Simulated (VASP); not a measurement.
Set up this calculation in VASP 6.6.1, as the native input.

| Property | Result |
| --- | --- |
| Task | single point |
| Functional | PBEsol |
| Potentials or basis | VASP PAW PBE potentials, release 64 (Cr_pv) |
| Cutoff | 520 eV |
| k mesh | 26 × 26 × 26 |
| Occupations | gaussian, width 0.15 eV |
| Spin | no spin polarisation |
| Dipole correction | no |
| Further INCAR settings | ALGO = Fast; EDIFF = 1e-06; NBANDS = 12 |

The structure of Cr lies in POSCAR:

```
Cr
1.0
   -1.3212015786      1.3212015786      1.7175620522
    1.3212015786     -1.3212015786      1.7175620522
    1.3212015786      1.3212015786     -1.7175620522
Cr
1
Direct
    0.0000000000      0.0000000000      0.0000000000
```

This cell differs from its parent crystal: ratio of the length along z to the lengths across it x 1.3, volume and fractional coordinates fixed.

These files were run (other wordings do the same):

INCAR

```
ALGO = Fast ; EDIFF = 1E-6
ENCUT = 520 ; GGA = PS
ISIF = 2 ; ISMEAR = 0
LASPH = True ; LCHARG = False
LREAL = False ; LWAVE = False
NBANDS = 12 ; NELM = 60
PREC = Accurate ; SIGMA = 0.15
```

KPOINTS

```
k-points
0
Gamma
  26 26 26
```

Potentials or basis: VASP PAW PBE potentials, release 64 (Cr_pv).

Launch:

```bash
$ cat potpaw_PBE.64/Cr_pv/POTCAR > POTCAR
$ mpirun -np 1 vasp_std > vasp.out
```

Results of the run:

The pressure is -11.9 GPa. The band gap on the k mesh is zero (band 6 reaches 12.48 eV, above the bottom of band 7 at 9.70 eV).

Caveat: the PAW data sets were made with another functional, which shifts forces and pressure a little; the run has no spin polarisation.

It took 100 s on 1 thread of Intel(R) Xeon(R) Platinum 8488C (Sapphire Rapids) (shared host), peak memory 0.29 GiB.
